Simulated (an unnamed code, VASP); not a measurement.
Ga3Te2O in VASP and in the unnamed code

```
Ga Te O
1.0
     6.85462    0.00000    0.00000
    -3.42731    5.93627    0.00000
     0.00000    0.00000    4.23253
Ga Te O
3 2 1
Cartesian
  3.4273 0.0000 2.1163
  1.7137 2.9681 2.1163
  -1.7137 2.9681 2.1163
  0.0000 3.9575 0.0000
  3.4273 1.9788 0.0000
  0.0000 0.0000 0.0000
```

Change from the starting cell: species swapped into the DyB2Ru3 type (P6/mmm, No. 191).

Alike in both runs: functional PBE; k mesh 3 × 3 × 6; occupations gaussian, width 0.1 eV; no spin polarisation.

The unnamed code relaxed the structure, and its values are those at the end. VASP's run is a single point on that final structure, the one shown.

|  | VASP | unnamed code |
| --- | --- | --- |
| version | VASP 6.6.1 | unnamed code |
| potentials or method | VASP PAW PBE potentials, release 64 (Ga_d, Te, O) | scalar-relativistic, plane waves, PAW |
| plane-wave cutoff (eV) | 520 | 420 |
| valence electrons in the cell | 57 | 77 |

```tsv
	VASP	unnamed code	unnamed code less VASP
gap on the k mesh at the Fermi level (eV)	none	none	-
pressure (GPa)	0.0	0.0	-0.02
```

A gap of «none» marks a metal or a gap that the smearing closes. VASP's potentials hold 57 valence electrons a cell and the unnamed code's 77, so a difference there can come from the potentials and not from the codes.

Spin-orbit coupling is off throughout.

Time and hardware:

|  | VASP | unnamed code |
| --- | --- | --- |
| wall time | not given | 127 s |
| run on | 1 core | 1 thread |
| processor | virtual AMD Turin | Intel Xeon at 2.5 GHz (Skylake/Cascade Lake) |
| launch command | `mpirun -np 1 vasp_std > vasp.out` | `dft run input.yaml --threads 1 --pin off --max-ram 2560MiB --backend cpu --events-out ev --progress --plain --runs-dir out` |

Each time is that of a single run on a host shared with other jobs, which can slow it. The unnamed code's time covers its whole relaxation, of 10 steps. The unnamed code was a development build. These times show the scale of the cost.
